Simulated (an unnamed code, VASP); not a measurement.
# MnSb: VASP beside the unnamed code

INCAR

```
SYSTEM = MnSb
ALGO = Normal
EDIFF = 1E-6
ENCUT = 680
GGA = PE
GGA_COMPAT = .False.
ISIF = 2
ISMEAR = -1
ISPIN = 2
LASPH = .True.
LCHARG = .False.
LMAXMIX = 4
LORBIT = 11
LREAL = .False.
LWAVE = .False.
MAGMOM = 0 0 5 5
NBANDS = 42
NELM = 200
NUPDOWN = 10.0
PREC = Accurate
SIGMA = 0.05
```

The input KPOINTS:

```
k-points
0
Gamma
  6 6 4
  0 0 0
```

Contents of POSCAR:

```
MnSb
1.0
    4.1500000000      0.0000000000      0.0000000000
   -2.0750000000      3.5940054257      0.0000000000
    0.0000000000      0.0000000000      5.7800000000
Sb Mn
2 2
Direct
    0.6666666667      0.3333333333      0.7500000000
    0.3333333333      0.6666666667      0.2500000000
    0.0000000000      0.0000000000      0.5000000000
    0.0000000000      0.0000000000      0.0000000000
```

Contents of input.yaml:

```yaml
crystal:
  lattice:
    - [4.15, 0.0, 0.0]
    - [-2.075, 3.5940054257, 0.0]
    - [0.0, 0.0, 5.78]
  atoms:
    - { symbol: Sb, position: [0.6666666667, 0.3333333333, 0.75] }
    - { symbol: Sb, position: [0.3333333333, 0.6666666667, 0.25] }
    - { symbol: Mn, position: [0.0, 0.0, 0.5], spin: 5.0 }
    - { symbol: Mn, position: [0.0, 0.0, 0.0], spin: 5.0 }
hamiltonian:
  xc: pbe
  pseudopotentials: { kind: paw }
magnetization:
  spin_polarized: true
  initial_magnetization: 10.0
  spin_locking: { lock_magnetization: hard }
kpoints:
  mp_grid: { grid: [6, 6, 4] }
scf:
  occupations: { method: fermi_dirac, width: 0.05 }
  lower_state_search: "off"
output:
  forces: true
  stress: true
  eigenvalues: true
```

Alike in both runs: task single point; functional PBE; k mesh 6 × 6 × 4; occupations fermi-dirac, width 0.05 eV; collinear spin; fixed moment 10 μB.

|  | VASP | unnamed code |
| --- | --- | --- |
| version | VASP 6.6.1 | unnamed code |
| potentials or method | VASP PAW PBE potentials, release 64 (Sb_d_GW, Mn_sv) | unnamed-code PAW |
| plane-wave cutoff (eV) | 680 | 420 |
| valence electrons in the cell | 60 | 60 |

```tsv
	VASP	unnamed code	unnamed code less VASP
pressure (GPa)	10.3	10.5	+0.24
traceless stress, the component that is largest in VASP (GPa)	-0.81	-0.80	+0.016
net moment per atom (μB)	2.50	2.50	0.000
size of the moment on the site where the two differ most (μB)	3.93	4.23	+0.296
```

Site moments also hang on the region over which each program counts them.

Spin-orbit coupling is off throughout.

Time and hardware:

- unnamed code: 4.4 s of wall time on 2 threads of an Arm Neoverse V2, started by `dft run input.yaml --threads 2 --pin off --max-ram 5632MiB --backend cpu --events-out ev --progress --plain --runs-dir out`.

Each run was timed once on a shared host, so it is rough. A time includes anything else that the run computed. The unnamed code was a development build.
